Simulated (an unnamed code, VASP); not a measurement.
## BeCdO2: VASP beside the unnamed code

INCAR

```
SYSTEM = BeCdO2
PREC     = Accurate       ! precision mode
ENCUT    = 700            ! plane-wave cutoff, eV
EDIFF    = 1E-6           ! SCF threshold, eV
ISMEAR   = -1             ! smearing method
SIGMA    = 0.02           ! smearing width, eV
LREAL    = .False.        ! projectors in reciprocal space
LASPH    = .True.         ! aspherical terms in the spheres
NELM     = 120            ! most SCF steps
ALGO     = Normal         ! electronic algorithm
ISIF     = 2              ! what is computed and relaxed
LWAVE    = .False.        ! write WAVECAR
LCHARG   = .True.         ! write CHGCAR
GGA      = PE             ! functional
LELF     = .True.         ! ELF
LVHAR    = .True.       
NBANDS   = 25             ! bands
GGA_COMPAT= .False.
```

The input KPOINTS:

```
Automatic mesh
0
Gamma
  10 10 10
  0 0 0
```

POSCAR

```
BeCdO2
1.0
    1.5566484902      0.8987314249      5.3926538993
   -1.5566484902      0.8987314249      5.3926538993
    0.0000000000     -1.7974628498      5.3926538993
Be Cd O
1 1 2
Direct
    0.9950588042     -0.0049411958     -0.0049411958
    0.4938357245      0.4938357245      0.4938357245
    0.3613853096      0.3613853096      0.3613853096
    0.8997201618      0.8997201618      0.8997201618
```

Input for the unnamed code:

```yaml
crystal:
  lattice:
    - [1.5566484902, 0.8987314249, 5.3926538993]
    - [-1.5566484902, 0.8987314249, 5.3926538993]
    - [0.0, -1.7974628498, 5.3926538993]
  atoms:
    - { symbol: Be, position: [0.9950588042, -0.0049411958, -0.0049411958] }
    - { symbol: Cd, position: [0.4938357245, 0.4938357245, 0.4938357245] }
    - { symbol: O, position: [0.3613853096, 0.3613853096, 0.3613853096] }
    - { symbol: O, position: [0.8997201618, 0.8997201618, 0.8997201618] }
kpoints:
  mp_grid: { grid: [10, 10, 10] }
  band_path:
    path:
      - [0.0, 0.0, 0.0]
      - [-0.5, -0.5, -0.5]
      - [-0.5, -0.1840804637, -0.8159195363]
      - [-0.1840804637, 0.1840804637, -0.5]
      - [0.0, 0.0, -0.5]
      - [0.0, 0.3420402318, -0.3420402318]
      - [-0.3420402318, 0.0, -0.6579597682]
      - [-0.5, 0.0, -0.5]
    npoints: 1
hamiltonian:
  xc: pbe
scf:
  occupations: { method: fermi_dirac, width: 0.02 }
  n_extra_bands: 5
output:
  forces: true
  stress: true
  eigenvalues: true
```

Change from the starting cell: epitaxial_xy strain +2.1%.

Alike in both runs: task single point; functional PBE; k mesh 10 × 10 × 10; occupations fermi-dirac, width 0.02 eV; no spin polarisation.

```csv
,VASP,unnamed code
version,VASP 6.6.1,unnamed code
potentials or method,"VASP PAW PBE potentials, release 64 (Be, Cd_sv_GW, O)","plane waves, PAW"
plane-wave cutoff (eV),700,420
valence electrons in the cell,34,34
```

The unnamed code gave:

| Property | Result |
| --- | --- |
| gap on the k mesh at the Fermi level (eV) | 0.99 |
| pressure (GPa) | 1.6 |
| traceless stress, the component that is largest in VASP (GPa) | 3.11 |
| rms of the force components (eV/Å) | 0.091 |

Task: What did VASP give for the same quantities?

Result: gap on the k mesh at the Fermi level (eV): 0.99; pressure (GPa): 1.5; traceless stress, the component that is largest in VASP (GPa): 3.19; rms of the force components (eV/Å): 0.093.

Atom by atom the forces differ by 0.002 eV/Å (rms over components). With one functional, cell and mesh, what is left measures potentials, basis and numerics.

Run times:

- unnamed code: 3.4 s of wall time on 4 threads of an Arm Neoverse V1, started by `dft run input.yaml --threads 4 --pin off --max-ram 3686MiB --backend cpu --events-out ev --progress --plain --runs-dir out`.

Each time is that of a single run on a host shared with other jobs, which can slow it. A time includes anything else that the run computed. The unnamed code was a development build. These times show the scale of the cost.
